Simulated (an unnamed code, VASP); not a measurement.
# Two plane-wave programs on Si2B3

The input INCAR:

```
SYSTEM = Si2B3
ALGO = Normal
EDIFF = 1E-6
ENCUT = 500
GGA = PE
GGA_COMPAT = .False.
ISIF = 2
ISMEAR = 0
LASPH = .True.
LCHARG = .False.
LREAL = .False.
LWAVE = .False.
NBANDS = 16
NELM = 120
PREC = Accurate
SIGMA = 0.1
```

The input KPOINTS:

```
k-points
0
Gamma
  6 6 6
  0 0 0
```

Contents of POSCAR:

```
Si2B3
1.0
    1.4593154088      0.8425361441      6.7646671655
   -1.4593154088      0.8425361441      6.7646671655
    0.0000000000     -1.6850722881      6.7646671655
Si B
2 3
Direct
    0.4000000000      0.4000000000      0.4000000000
    0.6000000000      0.6000000000      0.6000000000
    0.0000000000      0.0000000000      0.0000000000
    0.2095000000      0.2095000000      0.2095000000
    0.7905000000      0.7905000000      0.7905000000
```

Input for the unnamed code:

```yaml
crystal:
  lattice:
    - [1.4593154088, 0.8425361441, 6.7646671655]
    - [-1.4593154088, 0.8425361441, 6.7646671655]
    - [0.0, -1.6850722881, 6.7646671655]
  atoms:
    - { symbol: Si, position: [0.4, 0.4, 0.4] }
    - { symbol: Si, position: [0.6, 0.6, 0.6] }
    - { symbol: B, position: [0.0, 0.0, 0.0] }
    - { symbol: B, position: [0.2095, 0.2095, 0.2095] }
    - { symbol: B, position: [0.7905, 0.7905, 0.7905] }
basis:
  ecutwfc: 420
kpoints:
  mp_grid: { grid: [6, 6, 6] }
hamiltonian:
  xc: pbe
scf:
  occupations: { method: gaussian, width: 0.1 }
  lower_state_search: "off"
output:
  forces: true
  stress: true
  eigenvalues: true
```

Alike in both runs: task single point; functional PBE; k mesh 6 × 6 × 6; occupations gaussian, width 0.1 eV; no spin polarisation.

|  | VASP | unnamed code |
| --- | --- | --- |
| version | VASP 6.6.1 | unnamed code |
| potentials or method | VASP PAW PBE potentials, release 64 (Si, B) | scalar-relativistic, plane waves, PAW |
| plane-wave cutoff (eV) | 500 | 420 |
| valence electrons in the cell | 17 | 17 |

|  | VASP | unnamed code | unnamed code less VASP |
| --- | --- | --- | --- |
| gap on the k mesh at the Fermi level (eV) | none | none | - |
| pressure (GPa) | 4.1 | 4.1 | +0.04 |
| traceless stress, the component that is largest in VASP (GPa) | -11.21 | -11.21 | -0.002 |
| rms of the force components (eV/Å) | 1.186 | 1.186 | -0.0002 |

Atom by atom the forces differ by 0.000 eV/Å (rms over components). A gap of «none» marks a metal or a gap that the smearing closes.

The k mesh is coarse, so the values compare programs but aren't converged.

How long it took:

|  | unnamed code | VASP |
| --- | --- | --- |
| wall time | 1.5 s | not given |
| run on | 1 thread | 1 core |
| processor | Arm Neoverse V2 | Intel Xeon Platinum 8259CL (Skylake/Cascade Lake) |
| launch command | `dft run input.yaml --threads 1 --pin off --max-ram 2560MiB --backend cpu --events-out ev --progress --plain --runs-dir out` | `mpirun -np 1 vasp_std > vasp.out` |

Each run was timed once on a host shared with other jobs, which can slow it. A run may also have computed things that aren't shown. The unnamed code was a development build.
